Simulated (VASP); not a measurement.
Runs of VASP 6.6.1 on CrCuO2. The structure is that of space group R-3m (No. 166), or close to it. The cells are those of the table. 

```csv
cell,gap on the mesh (eV),pressure (GPa),moment (μB),largest force (eV/Å)
"a = 5.831 Å, angles 28.9°, 4 atoms",0.77,9.6,3.00,0.10
"a = 5.286 Å, angles 28.9°, 4 atoms",none,138.2,(b),1.57
"a = 5.572 Å, angles 28.9°, 4 atoms",0.18,52.7,2.98,0.65
"a = 6.182 Å, angles 28.9°, 4 atoms",(a),-18.7,3.00,0.36
```

Alike in all rows: task single point; level PBEsol; potentials or basis VASP PAW PBE potentials, release 64 (Cr_pv, Cu, O); spin collinear, ferromagnetic start; k mesh 11 × 11 × 11; cutoff (eV) 600; smearing fermi-dirac 0.08 eV.

Question: Estimate the missing entries.

Answer: (a) 0.88; (b) 2.79.

Caveats: an empty level that is flat over the whole mesh can mark a ghost state of the potentials, or a narrow d or f band; the PAW data sets were made with another functional, which shifts forces and pressure a little; the cell stands under pressure (at least some runs); the stress differs along the axes, from 118 to 178 GPa (at least some runs); semilocal functionals often make such compounds metallic where correlation or magnetic order opens a gap, which also shifts bond lengths (at least some runs); the stress differs along the axes, from 46 to 67 GPa (at least some runs); the stress differs along the axes, from -24 to -16 GPa (at least some runs).

A k mesh can miss the band edges.

A gap of «none» marks levels without a gap at the run's occupations.

Timing: 4 timed runs behind this (PBEsol single point; inputs of 4 atoms) took 8.6 to 38 min of wall time each, on one MPI rank of Intel Xeon 6975P-C (Granite Rapids) or virtual AMD Turin. Launch command: `mpirun -np 1 vasp_std > vasp.out`. The machines were shared, so the times are rough.
